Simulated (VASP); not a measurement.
A run of VASP 6.6.1:

Contents of POSCAR:

```
SrTiO3
1.0
    3.7505774415      0.0000000000      0.0000000000
    0.0000000000      3.7505774415      0.0000000000
    0.0000000000      0.0000000000      3.7505774415
Sr Ti O
1 1 3
Direct
    0.0000000000      0.0000000000      0.0000000000
    0.5000000000      0.5000000000      0.5000000000
    0.5000000000      0.5000000000      0.0000000000
    0.5000000000      0.0000000000      0.5000000000
    0.0000000000      0.5000000000      0.5000000000
```

INCAR.step1

```
SYSTEM = SrTiO3
ALGO     = Normal         ! electronic algorithm
EDIFF    = 1E-5           ! SCF threshold, eV
ENCUT    = 520            ! plane-wave cutoff, eV
GGA      = PE             ! functional
ISIF     = 2              ! what is computed and relaxed
ISMEAR   = 0              ! smearing method
LASPH    = .True.         ! aspherical terms in the spheres
LREAL    = .False.        ! projectors in reciprocal space
LWAVE    = .True.         ! write WAVECAR
NBANDS   = 28             ! bands
NELM     = 100            ! most SCF steps
PREC     = Accurate       ! precision mode
SIGMA    = 0.01           ! smearing width, eV
```

File INCAR.step2:

```
SYSTEM = SrTiO3
ALGO     = Normal         ! electronic algorithm
EDIFF    = 1E-6           ! SCF threshold, eV
ENCUT    = 520            ! plane-wave cutoff, eV
GGA      = PE             ! functional
HFSCREEN = 0.2079         ! screening, 1/A
ISIF     = 2              ! what is computed and relaxed
ISMEAR   = 0              ! smearing method
ISTART   = 1            
LASPH    = .True.         ! aspherical terms in the spheres
LCHARG   = .True.         ! write CHGCAR
LELF     = .True.         ! ELF
LHFCALC  = .True.         ! exact exchange
LREAL    = .False.        ! projectors in reciprocal space
LVHAR    = .True.       
LWAVE    = .False.        ! write WAVECAR
NBANDS   = 28             ! bands
NELM     = 100            ! most SCF steps
PREC     = Accurate       ! precision mode
PRECFOCK = Fast         
SIGMA    = 0.01           ! smearing width, eV
```

KPOINTS

```
k-points
0
Gamma
  4 4 4
  0 0 0
```

Potentials or basis: VASP PAW PBE potentials, release 64 (Sr_sv, Ti_sv, O).

The run is started by

```bash
$ cat potpaw_PBE.64/Sr_sv/POTCAR potpaw_PBE.64/Ti_sv/POTCAR potpaw_PBE.64/O/POTCAR > POTCAR
$ cp INCAR.step1 INCAR
$ mpirun -np 1 vasp_std > vasp.out
$ cp INCAR.step2 INCAR
$ mpirun -np 1 vasp_std > vasp.out
```

Hardware: 1 thread of Intel Xeon 8259CL, on a shared host.

Q: How long does it take, and how much memory?

A: Run time: 36 min on 1 thread of Intel Xeon 8259CL, with other jobs on the host, peak memory 0.28 GiB. Counts: k points 10.
